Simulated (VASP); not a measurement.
Input of a VASP 6.6.1 run:

The input INCAR:

```
SYSTEM = Ca2C
PREC = Accurate
ENCUT = 520
EDIFF = 1E-6
ISMEAR = 0
SIGMA = 0.02
LREAL = .False.
LASPH = .True.
NELM = 100
ALGO = Normal
ISIF = 2
LWAVE = .False.
LCHARG = .True.
GGA = PE
LELF = .True.
LVHAR = .True.
NBANDS = 60
```

Contents of KPOINTS:

```
regular mesh
0
Gamma
  6 8 4
  0 0 0
```

Contents of POSCAR:

```
Ca2C
1.0
    6.0556360348      0.0000000000      0.0000000000
    0.0000000000      3.9777097682      0.0000000000
    0.0000000000      0.0000000000      7.2592196461
Ca C
8 4
Direct
    0.3471325587      0.7500000000      0.0880886926
    0.6528674413      0.2500000000      0.9119113074
    0.8471325587      0.7500000000      0.4119113074
    0.1528674413      0.2500000000      0.5880886926
    0.0121258116      0.2500000000      0.1751966401
    0.9878741884      0.7500000000      0.8248033599
    0.5121258116      0.2500000000      0.3248033599
    0.4878741884      0.7500000000      0.6751966401
    0.7514128499      0.2500000000      0.5931500843
    0.2485871501      0.7500000000      0.4068499157
    0.2514128499      0.2500000000      0.9068499157
    0.7485871501      0.7500000000      0.0931500843
```

Potentials or basis: VASP PAW PBE potentials, release 64 (Ca_sv, C).

Command:

```sh
$ cat potpaw_PBE.64/Ca_sv/POTCAR potpaw_PBE.64/C/POTCAR > POTCAR
$ mpirun -np 1 vasp_std > vasp.out
```

(1) Estimate the pressure.

(2) Predict the band gap on the k mesh.

(3) What does it give for the largest force?

Answers

(1) 24.6 GPa.

(2) 0.61 eV.

(3) 0.008 eV/Å.

Caveat: the cell stands under pressure; semilocal functionals underestimate gaps, and a narrow one can read as zero.

Time and hardware: the PBE single point behind this (12 atoms in its input) took 13 min of wall time on one MPI rank of Intel Xeon Platinum 8259CL (Skylake/Cascade Lake). The host was shared with other jobs, which can slow a run.
